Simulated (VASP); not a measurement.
Here is a VASP 6.6.1 calculation.

The input INCAR:

```
PREC = Accurate
ENCUT = 400
EDIFF = 1E-6
ISMEAR = 1
SIGMA = 0.1
LREAL = F
LASPH = T
NELM = 120
ALGO = Normal
ISIF = 2
LWAVE = F
LCHARG = F
LDIPOL = T
IDIPOL = 3
DIPOL = 0.5 0.5 0.357
GGA = PE
IVDW = 12
NBANDS = 31
GGA_COMPAT = F
NELMDL = -8
```

File KPOINTS:

```
Automatic mesh
0
Gamma
  10 10 1
```

File POSCAR:

```
Si2Mo
1.0
    3.1804482852      0.0000000000      0.0000000000
    0.0000000000      3.1804482852      0.0000000000
    0.0000000000      0.0000000000     25.6524304395
Si Mo
4 2
Direct
    0.0000000000      0.0000000000      0.2338959661
    0.0000000000      1.0000000000      0.3321319687
    0.5000000000      0.5000000000      0.3811206832
    0.5000000000      0.5000000000      0.4796224779
    0.5000000000      0.5000000000      0.2818806131
    0.0000000000      0.0000000000      0.4317966117
```

Potentials or basis: VASP PAW PBE potentials, release 64 (Si, Mo_sv).

The run is started by

```console
$ cat potpaw_PBE.64/Si/POTCAR potpaw_PBE.64/Mo_sv/POTCAR > POTCAR
$ mpirun -np 1 vasp_std > vasp.out
```

Question: Predict the dispersion energy per atom.

Answer: -0.423 eV.

Question: What does it give for the band gap on the k mesh?

Answer: Zero (bands 22 and 23 overlap by 0.75 eV).

Forces on the atoms (eV/Å):
```
Si   0.000  0.000  0.003
Si   0.000  0.000  0.054
Si   0.000  0.000  0.059
Si   0.000  0.000 -0.023
Mo   0.000  0.000 -0.116
Mo   0.000  0.000  0.022
```

The PBE+D3(BJ) single point behind this (6 atoms in its input) took 4 min (wall time) on one MPI rank of Intel Xeon (Emerald Rapids). The host was shared, so the time is rough.
